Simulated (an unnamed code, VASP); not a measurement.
Cr3CdC: VASP beside the unnamed code

```
Cr Cd C
1.0
     4.01172    0.00000    0.00000
     0.00000    4.01172    0.00000
     0.00000    0.00000    4.01172
Cr Cd C
3 1 1
Direct
  0.00000 0.50000 0.50000
  0.50000 0.00000 0.50000
  0.50000 0.50000 0.00000
  0.00000 0.00000 0.00000
  0.50000 0.50000 0.50000
```

Alike in both runs: functional PBE; k mesh 10 × 10 × 10; occupations gaussian, width 0.1 eV; collinear spin.

The unnamed code relaxed the structure, and its values are those at the end. VASP's run is a single point on that final structure, the one shown.

|  | VASP | unnamed code |
| --- | --- | --- |
| version | VASP 6.6.1 | unnamed code |
| potentials or method | VASP PAW PBE potentials, release 64 (Cr_pv, Cd, C) | scalar-relativistic, plane waves, PAW |
| plane-wave cutoff (eV) | 520 | 420 |
| valence electrons in the cell | 52 | 66 |

VASP gave:

```
gap on the k mesh at the Fermi level (eV)                     : none
pressure (GPa)                                                : 0.7
net moment per atom (μB)                                      : 1.24
size of the moment on the site where the two differ most (μB) : 2.04
```

Q: Which values does the unnamed code return?

A: gap on the k mesh at the Fermi level (eV): none; pressure (GPa): 0.0; net moment per atom (μB): 1.22; size of the moment on the site where the two differ most (μB): 1.69.

Site moments also hang on the region over which each program counts them. A gap of «none» marks a metal or a gap that the smearing closes. VASP's potentials hold 52 valence electrons a cell and the unnamed code's 66, so a difference there can come from the potentials and not from the codes.

How long it took:

|  | VASP | unnamed code |
| --- | --- | --- |
| wall time | not given | 143 s |
| run on | 1 core | 1 thread |
| processor | Intel Xeon Platinum 8488C (Sapphire Rapids) | Arm Neoverse V2 |
| launch command | `mpirun -np 1 vasp_std > vasp.out` | `dft run input.yaml --threads 1 --pin off --max-ram 2560MiB --backend cpu --events-out ev --progress --plain --runs-dir out` |

Each run was timed once on a host shared with other jobs, which can slow it. The unnamed code's time covers its whole relaxation, of 5 steps. The unnamed code was a development build.
